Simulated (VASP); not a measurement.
A run of VASP 6.6.1 is set up as follows.

The input INCAR:

```
SYSTEM = Sr
ALGO = Normal
EDIFF = 1E-6
ENCUT = 520
GGA = PS
ISIF = 2
ISMEAR = 0
LASPH = .True.
LCHARG = .True.
LELF = .True.
LREAL = .False.
LVHAR = .True.
LWAVE = .False.
NBANDS = 17
NELM = 100
PREC = Accurate
SIGMA = 0.15
```

Contents of KPOINTS:

```
k-points
0
Gamma
  12 12 8
  0 0 0
```

File POSCAR:

```
Sr
1.0
    4.1945366888      0.0000000000      0.0000000000
   -2.0972683444      3.6325753296      0.0000000000
    0.0000000000      0.0000000000      6.8785266073
Sr
2
Direct
    0.3333333333      0.6666666667      0.2500000000
    0.6666666667      0.3333333333      0.7500000000
```

Potentials or basis: VASP PAW PBE potentials, release 64 (Sr_sv).

Run with:

```sh
$ cat potpaw_PBE.64/Sr_sv/POTCAR > POTCAR
$ mpirun -np 1 vasp_std > vasp.out
```

Q: Predict the band gap on the k mesh.

A: Zero (bands 10 and 11 overlap by 0.23 eV).

Q: What does it give for the pressure?

A: 0.0 GPa.

Caveat: the PAW data sets were made with another functional, which shifts forces and pressure a little.

Cost: the PBEsol single point behind this (2 atoms in its input) took 48 s of wall time on one MPI rank of Intel Xeon 6975P-C (Granite Rapids). The host was shared with other jobs, which can slow a run.
